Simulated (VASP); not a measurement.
# SiH3Pt2S4 in VASP: single point with PBEsol+D3(BJ)

Aim: the single point of SiH3Pt2S4 with PBEsol+D3(BJ).

Everything below comes from runs of VASP 6.6.1. Logs are shortened: lines on timing, memory, paths and dates and some standing lists are left out, and cuts for length are marked.

## 1. The cell of the first run

The cell holds a slab with vacuum, 10 atoms: a = 3.543 Å, b = 3.543 Å, c = 27.388 Å, α = 90.00°, β = 90.00°, γ = 120.00°.

## 2. Single point, PBEsol+D3(BJ), collinear spin

Input file INCAR:

```
SYSTEM = SiH3Pt2S4
ALGO = Normal ; DIPOL = 0.5 0.5 0.543
EDIFF = 1E-6 ; ENCUT = 400
GGA = PS ; GGA_COMPAT = .FALSE.
IDIPOL = 3 ; ISIF = 2
ISMEAR = 0 ; ISPIN = 2
IVDW = 12 ; LASPH = .TRUE.
LCHARG = .FALSE. ; LDIPOL = .TRUE.
LMAXMIX = 4 ; LORBIT = 11
LREAL = .FALSE. ; LWAVE = .FALSE.
MAGMOM = 0 0 0 0 0 0 1 0 0 0 ; NBANDS = 40
NELM = 200 ; NELMDL = -8
PREC = Accurate ; SIGMA = 0.05
```

Input file KPOINTS:

```
k-points
0
G
  9 9 1
  0 0 0
```

Input file POSCAR:

```
SiH3Pt2S4
1.0
    3.5431994800      0.0000000000      0.0000000000
   -1.7715997400      3.0685007600      0.0000000000
    0.0000000000      0.0000000000     27.3878102420
S Pt Si H
4 2 1 3
Direct
    0.6666666700      0.3333333300      0.3286133473
    0.3333333300      0.6666666700      0.4206031798
    0.6942355736      0.3522103248      0.4947455732
    0.2474353756      0.6274754918      0.5890833106
    0.0000000000      0.0000000000      0.3746082636
    0.0029455954      0.0021446645      0.5373622871
    0.9032227427      0.5686096305      0.6574722696
    0.4535806242      0.1983544302      0.6621837025
    0.1707298215      0.5796559748      0.7004705629
    0.8507146447     -0.0398282328      0.6608755297
```

Potentials or basis: VASP PAW PBE potentials, release 64 (S, Pt, Si, H).

Command:

```console
cat potpaw_PBE.64/S/POTCAR potpaw_PBE.64/Pt/POTCAR potpaw_PBE.64/Si/POTCAR potpaw_PBE.64/H/POTCAR > POTCAR
mpirun -np 1 vasp_std > vasp.out
```

OUTCAR:

```text
SYSTEM = SiH3Pt2S4
   EDIFF = 1E-6
   ENCUT = 400
   GGA = PS
   ISIF = 2
   ISMEAR = 0
   ISPIN = 2
   IVDW = 12
   LASPH = .TRUE.
   LORBIT = 11
   LREAL = .FALSE.
   NELM = 200
   NELMDL = -8
   PREC = Accurate
 IVDW          = 12

 ion  position               nearest neighbor table
   1  0.667  0.333  0.329-   5 2.40   5 2.40   5 2.40
   2  0.333  0.667  0.421-   5 2.40   5 2.40   5 2.40
   3  0.694  0.352  0.495-   6 2.31   6 2.34   6 2.42
   4  0.247  0.627  0.589-   7 2.19   6 2.38   6 2.40   6 2.72
   5  0.000  0.000  0.375-   2 2.40   1 2.40   2 2.40   2 2.40   1 2.40   1 2.40
   6  0.003  0.002  0.537-   3 2.31   3 2.34   4 2.38   4 2.40   3 2.42   4 2.72
   7  0.903  0.569  0.657-   8 1.48  10 1.49   9 1.50   4 2.19
   8  0.454  0.198  0.662-   7 1.48
   9  0.171  0.580  0.700-   7 1.50
  10  0.851  0.960  0.661-   7 1.49

  LATTYP: Found a hexagonal cell.
 ALAT       =     3.5431994800
 C/A-ratio  =     7.7296834109

  Lattice vectors:

 A1 = (   3.5431994800,   0.0000000000,   0.0000000000)
 A2 = (  -1.7715997400,   3.0685007600,   0.0000000000)
 A3 = (   0.0000000000,   0.0000000000,  27.3878102420)

Analysis of symmetry for initial positions (statically):
=====================================================================
 Subroutine PRICEL returns:
 Original cell was already a primitive cell.

 Routine SETGRP: Setting up the symmetry group for a
 hexagonal supercell.

 Subroutine GETGRP returns: Found  1 space group operations
 (whereof  1 operations were pure point group operations)
 out of a pool of 24 trial point group operations.

The static configuration has the point symmetry C_1 .

Analysis of symmetry for dynamics (positions and initial velocities):
=====================================================================
 Subroutine PRICEL returns:
 Original cell was already a primitive cell.

 Routine SETGRP: Setting up the symmetry group for a
 hexagonal supercell.

 Subroutine GETGRP returns: Found  1 space group operations
 (whereof  1 operations were pure point group operations)
 out of a pool of 24 trial point group operations.

The dynamic configuration has the point symmetry C_1 .

Analysis of structural, dynamic, and magnetic symmetry:
=====================================================================
 Subroutine PRICEL returns:
 Original cell was already a primitive cell.
[... 179 lines left out ...]
 cond. band min:       0.7668695177   @ k =  -0.3333   0.2222   0.0000
 fundamental gap:      0.0343074589
 Fermi energy:         0.7489174837

 spin component 1

 k-point     1 :       0.0000    0.0000    0.0000
  band No.  band energies     occupation
      1     -15.3327      1.00000
      2     -14.6432      1.00000
      3     -13.6391      1.00000
      4     -12.2556      1.00000
      5     -10.5738      1.00000
      6      -6.7840      1.00000
[... 949 lines left out ...]
     36       6.8880      0.00000
     37       7.1910      0.00000

 [... further k-points ...]

 spin component 2

 k-point     1 :       0.0000    0.0000    0.0000
  band No.  band energies     occupation
      1     -15.3327      1.00000
      2     -14.6432      1.00000
      3     -13.6391      1.00000
      4     -12.2556      1.00000
      5     -10.5738      1.00000
      6      -6.7840      1.00000
[... 949 lines left out ...]
     36       6.8937      0.00000
     37       7.2204      0.00000

 [... further k-points ...]

 [bands above 37 left out]

------------------------ aborting loop because EDIFF is reached ----------------------------------------

 vacuum level on the upper side and lower side of the slab       (xc-potential included)        -0.636         0.657

 Edisp (eV)   -2.29197

 E8    (eV) :    -1.4329

  FORCE on cell =-STRESS in cart. coord.  units (eV):
  Direction    XX          YY          ZZ          XY          YZ          ZX
  --------------------------------------------------------------------------------------
  -------------------------------------------------------------------------------------
  Total       2.04292     1.16166    -1.88239     1.89611    -0.23994    -0.18682
  in kB      10.99216     6.25045   -10.12839    10.20225    -1.29103    -1.00521
  external pressure =        2.37 kB  Pullay stress =        0.00 kB

 VOLUME and BASIS-vectors are now :
 -----------------------------------------------------------------------------
  energy-cutoff  :      400.00
  volume of cell :      297.77
      direct lattice vectors                 reciprocal lattice vectors
     3.543199480  0.000000000  0.000000000     0.282230793  0.162946024  0.000000000
    -1.771599740  3.068500760  0.000000000     0.000000000  0.325892049  0.000000000
     0.000000000  0.000000000 27.387810242     0.000000000  0.000000000  0.036512594

 POSITION                                       TOTAL-FORCE (eV/Angst)
 -----------------------------------------------------------------------------------
      1.77160      1.02283      9.00000         0.048026      0.050148      0.598749
     -0.00000      2.04567     11.51940        -0.123352     -0.059821     -0.786204
      1.83584      1.08076     13.55000         0.001768      0.024521      0.033922
     -0.23492      1.92541     16.13370        -0.008050      0.001932     -0.015557
      0.00000      0.00000     10.25970         0.076262      0.017713      0.154102
      0.00664      0.00658     14.71718         0.002524     -0.026308      0.018224
      2.19295      1.74478     18.00673        -0.019800      0.008130     -0.011156
      1.25572      0.60865     18.13576        -0.005969     -0.006764      0.012394
     -0.42199      1.77867     19.18435         0.030528     -0.010065      0.012160
      1.31321      2.94629     18.09993        -0.001937      0.000514     -0.016633
 -----------------------------------------------------------------------------------
    total drift:                                0.000156      0.000291     -0.000959

  FREE ENERGIE OF THE ION-ELECTRON SYSTEM (eV)
  ---------------------------------------------------
  free  energy   TOTEN  =       -50.5734450801 eV

  energy  without entropy=      -50.5700050065  energy(sigma->0) =      -50.57172504

 vacuum level on the upper side and lower side of the slab         4.503         5.874

 total charge

# of ion       s       p       d       tot
------------------------------------------
    1        1.354   2.248   0.000   3.602
    2        1.363   2.224   0.000   3.587
    3        1.370   2.210   0.000   3.580
    4        1.338   2.340   0.000   3.678
    5        0.685   0.754   7.986   9.425
    6        0.681   0.691   8.111   9.483
    7        0.745   0.969   0.000   1.714
    8        0.582   0.019   0.000   0.601
    9        0.561   0.013   0.000   0.574
   10        0.584   0.017   0.000   0.601
--------------------------------------------------
tot          9.262  11.485  16.098  36.844

 magnetization (x)

# of ion       s       p       d       tot
------------------------------------------
    1       -0.000  -0.000   0.000  -0.000
    2       -0.000  -0.000   0.000  -0.000
    3       -0.000  -0.000   0.000  -0.000
    4       -0.000  -0.000   0.000  -0.000
    5       -0.000  -0.000  -0.000  -0.000
    6       -0.000  -0.000  -0.000  -0.000
    7       -0.000  -0.000   0.000  -0.000
    8       -0.000   0.000   0.000  -0.000
    9       -0.000  -0.000   0.000  -0.000
   10       -0.000  -0.000   0.000  -0.000
--------------------------------------------------
tot         -0.000  -0.000  -0.000  -0.000
```

Run time: 52 min. Hardware: 1 thread of Intel Xeon 8259CL, shared host; peak memory 0.73 GiB.

Results:

* Free energy: -50.5734 eV
* Largest force: 0.798 eV/Å
* Net moment: 0.00 μB per cell
* Valence electrons inside the program's atomic spheres: S 3.60, 3.59, 3.58, 3.68; Pt 9.43, 9.48; Si 1.71; H 0.60, 0.57 (each value once)
* Dispersion energy per atom: -0.229 eV

Forces on the atoms (eV/Å):
```
S    0.048  0.050  0.599
S   -0.123 -0.060 -0.786
S    0.002  0.025  0.034
S   -0.008  0.002 -0.016
Pt   0.076  0.018  0.154
Pt   0.003 -0.026  0.018
Si  -0.020  0.008 -0.011
H   -0.006 -0.007  0.012
H    0.031 -0.010  0.012
H   -0.002  0.001 -0.017
```

Caveat: the PAW data sets were made with another functional, which shifts forces and pressure a little; spin-orbit coupling is left out, which moves the levels of the heavy elements.
